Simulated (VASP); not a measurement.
## BN: dielectric tensor with PBE

The system is BN.

```
N B
1.0
     2.50804    0.00000    0.00000
    -1.24671    2.17623    0.00000
    -0.63067   -1.08812    3.02254
N B
1 1
Direct
  0.66851 0.33238 0.98500
  0.97964 0.98350 0.00181
```

```
Program                : VASP 6.6.1
Task                   : dielectric tensor
Functional             : PBE
Potentials or basis    : VASP PAW PBE potentials, release 64 (N, B)
Cutoff                 : 520 eV
k mesh                 : 12 × 12 × 8
Occupations            : gaussian, width 0.01 eV
Spin                   : no spin polarisation
Dipole correction      : no
Further INCAR settings : ALGO = Normal; EDIFF = 1e-08
```

```
Band gap on the k mesh                  : 2.79 eV (least direct gap 4.51 eV)
Electronic dielectric tensor (diagonal) : 4.95, 5.45, 3.08
Born charges (mean of the diagonal)     : N -2.12; B +2.12 e
```

Levels at points of the mesh, in eV from the valence-band top:
```csv
k point,band 1,band 2,band 3,band 4,band 5,band 6,band 7,band 8
"(0.00, 0.00, 0.00)",-18.32,-3.84,-2.52,-0.90,5.44,10.14,12.24,12.85
"(0.50, 0.00, 0.00)",-14.91,-9.13,-4.91,-1.65,4.85,9.39,13.61,17.15
"(0.00, 0.50, 0.00)",-15.07,-9.39,-4.16,-1.12,3.73,9.53,13.90,17.22
"(0.50, 0.50, 0.00)",-15.15,-9.57,-4.31,-0.20,6.15,8.97,12.43,14.55
"(0.00, 0.00, 0.50)",-17.75,-7.08,-2.54,-0.94,9.84,10.67,12.22,12.37
"(0.50, 0.00, 0.50)",-14.91,-9.14,-4.90,-1.54,4.53,9.44,13.85,17.38
"(0.00, 0.50, 0.50)",-15.07,-9.39,-4.16,-1.22,3.95,9.46,13.78,17.06
"(0.50, 0.50, 0.50)",-14.82,-9.04,-4.46,-2.26,2.79,9.07,15.44,19.57
```

Electronic dielectric tensor:
```
 4.95 -0.24  0.04
-0.24  5.45 -0.02
 0.03 -0.02  3.08
```

Born effective charge tensors (e):
atom 1, N
```
-2.55  0.16 -0.01
 0.16 -2.95  0.00
-0.02  0.01 -0.87
```
atom 2, B
```
 2.55 -0.16  0.01
-0.16  2.95  0.00
 0.02 -0.01  0.87
```

Wall time 3.7 min on 1 thread of AMD EPYC 9R45 96-Core Processor (Zen 5), on a shared host, peak memory 0.31 GiB.

A k mesh can miss the band edges.
